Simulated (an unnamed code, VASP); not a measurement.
**Two plane-wave programs on LiNbO3**

Contents of INCAR:

```
PREC     = Accurate       # precision mode
ENCUT    = 750            # plane-wave cutoff, eV
EDIFF    = 1E-6           # SCF threshold, eV
ISMEAR   = 0              # smearing method
SIGMA    = 0.02           # smearing width, eV
LREAL    = F              # projectors in reciprocal space
LASPH    = T              # aspherical terms in the spheres
NELM     = 120            # most SCF steps
ALGO     = Normal         # electronic algorithm
ISIF     = 2              # what is computed and relaxed
LWAVE    = F              # write WAVECAR
LCHARG   = F              # write CHGCAR
GGA      = PE             # functional
NBANDS   = 45             # bands
GGA_COMPAT= F
```

Contents of KPOINTS:

```
Automatic mesh
0
Gamma
  6 6 6
```

File POSCAR:

```
LiNbO3
1.0
    2.5949214888      1.4981786201      4.6718441425
   -2.5949214888      1.4981786201      4.6718441425
    0.0000000000     -2.9963572401      4.6718441425
Li Nb O
2 2 6
Direct
    0.2816658409      0.2816658409      0.2816658409
    0.7816658409      0.7816658409      0.7816658409
    0.0004521076      0.0004521076      0.0004521076
    0.5004521076      0.5004521076      0.5004521076
    0.1105533842      0.3580341536      0.7211095137
    0.7211095137      0.1105533842      0.3580341536
    0.3580341536      0.7211095137      0.1105533842
    0.2211095137      0.8580341536      0.6105533842
    0.8580341536      0.6105533842      0.2211095137
    0.6105533842      0.2211095137      0.8580341536
```

Input for the unnamed code:

```yaml
crystal:
  lattice:
    - [2.5949214888, 1.4981786201, 4.6718441425]
    - [-2.5949214888, 1.4981786201, 4.6718441425]
    - [0.0, -2.9963572401, 4.6718441425]
  atoms:
    - { symbol: Li, position: [0.2816658409, 0.2816658409, 0.2816658409] }
    - { symbol: Li, position: [0.7816658409, 0.7816658409, 0.7816658409] }
    - { symbol: Nb, position: [0.0004521076, 0.0004521076, 0.0004521076] }
    - { symbol: Nb, position: [0.5004521076, 0.5004521076, 0.5004521076] }
    - { symbol: O, position: [0.1105533842, 0.3580341536, 0.7211095137] }
    - { symbol: O, position: [0.7211095137, 0.1105533842, 0.3580341536] }
    - { symbol: O, position: [0.3580341536, 0.7211095137, 0.1105533842] }
    - { symbol: O, position: [0.2211095137, 0.8580341536, 0.6105533842] }
    - { symbol: O, position: [0.8580341536, 0.6105533842, 0.2211095137] }
    - { symbol: O, position: [0.6105533842, 0.2211095137, 0.8580341536] }
basis:
  ecutwfc: 600.0
kpoints:
  mp_grid: { grid: [6, 6, 6] }
  band_path:
    path:
      - [[0.0, 0.0, 0.0], [-0.5, -0.5, -0.5], [-0.5, -0.23522484, -0.76477516]]
      - [[-0.23522484, 0.23522484, -0.5], [0.0, 0.0, -0.5], [0.0, 0.0, 0.0], [0.0, 0.36761242, -0.36761242]]
      - [[-0.36761242, 0.0, -0.63238758], [-0.5, 0.0, -0.5], [0.0, 0.0, 0.0]]
    npoints: 10
hamiltonian:
  xc: pbe
  pseudopotentials: { kind: paw }
scf:
  occupations: { method: gaussian, width: 0.02 }
  n_extra_bands: 11
output:
  forces: true
  stress: true
  eigenvalues: true
```

Alike in both runs: task single point; functional PBE; k mesh 6 × 6 × 6; occupations gaussian, width 0.02 eV; no spin polarisation.

|  | VASP | unnamed code |
| --- | --- | --- |
| version | VASP 6.6.1 | unnamed code |
| potentials or method | VASP PAW PBE potentials, release 64 (Li_sv, Nb_sv, O) | scalar-relativistic, plane waves, PAW |
| plane-wave cutoff (eV) | 750 | 600 |
| valence electrons in the cell | 68 | 68 |

VASP gave:

| Item | Value |
| --- | --- |
| gap on the k mesh at the Fermi level (eV) | 3.56 |
| least direct gap on the mesh (eV) | 3.58 |
| pressure (GPa) | -0.5 |
| rms of the force components (eV/Å) | 0.008 |

What did the unnamed code give for the same quantities?

gap on the k mesh at the Fermi level (eV): 3.57; least direct gap on the mesh (eV): 3.59; pressure (GPa): 0.0; rms of the force components (eV/Å): 0.000.

Atom by atom the forces differ by 0.008 eV/Å (rms over components).

Time and hardware:

- unnamed code: 16 s of wall time on 4 threads of an Arm Neoverse V1, started by `dft run input.yaml --threads 4 --pin off --max-ram 10240MiB --backend cpu --events-out ev --progress --plain --runs-dir out`.

Each run was timed once on a host shared with other jobs, which can slow it. A run may also have computed things that aren't shown. The unnamed code was a development build. These times show the scale of the cost.
